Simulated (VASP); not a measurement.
The system is TiTe.

```
Ti Te
1.0
     3.63109    0.00000    0.00000
     0.00000    3.63109    0.00000
     0.00000    0.00000    3.63109
Ti Te
1 1
Direct
  0.00000 0.00000 0.00000
  0.50000 0.50000 0.50000
```

Base run:

| Property | Result |
| --- | --- |
| Program | VASP 6.6.1 |
| Functional | LDA |
| Potentials or basis | VASP PAW LDA potentials, release 64 (Ti_sv, Te) |
| Cutoff | 500 eV |
| k mesh | 7 × 7 × 7 |
| Occupations | fermi-dirac, width 0.05 eV |
| Spin | no spin polarisation |
| Hubbard terms | Ti d U = 3.0 eV |

Its results: band gap on the k mesh zero (bands 9 and 10 overlap by 1.80 eV); pressure -14.2 GPa.

Q: After a change of settings the same cell gave: band gap on the k mesh zero (bands 9 and 10 overlap by 1.72 eV); pressure -10.4 GPa. Which change was it?
A. hubbard terms from Ti d U = 3.0 eV to Ti d U = 1.0 eV
B. hubbard terms from Ti d U = 3.0 eV to Ti d U = 8.0 eV
C. hubbard terms from Ti d U = 3.0 eV to none

A: B.

Caveats: the cell stands under tension; spin-orbit coupling is left out, which moves the levels of the heavy elements; U without spin polarisation on a metal has little footing; the U is typed as a test and isn't derived for this compound.

Wall time of the runs with 2 atoms in the input: LDA single point, 9.2 s; LDA+U single point (3 runs), 8.2 to 18 s each. They ran on one MPI rank of Intel Xeon 8481C. Launch command: `mpirun -np 1 vasp_std > vasp.out`. The times give a sense of scale, and aren't a controlled comparison. The hosts were shared, so the times are rough.
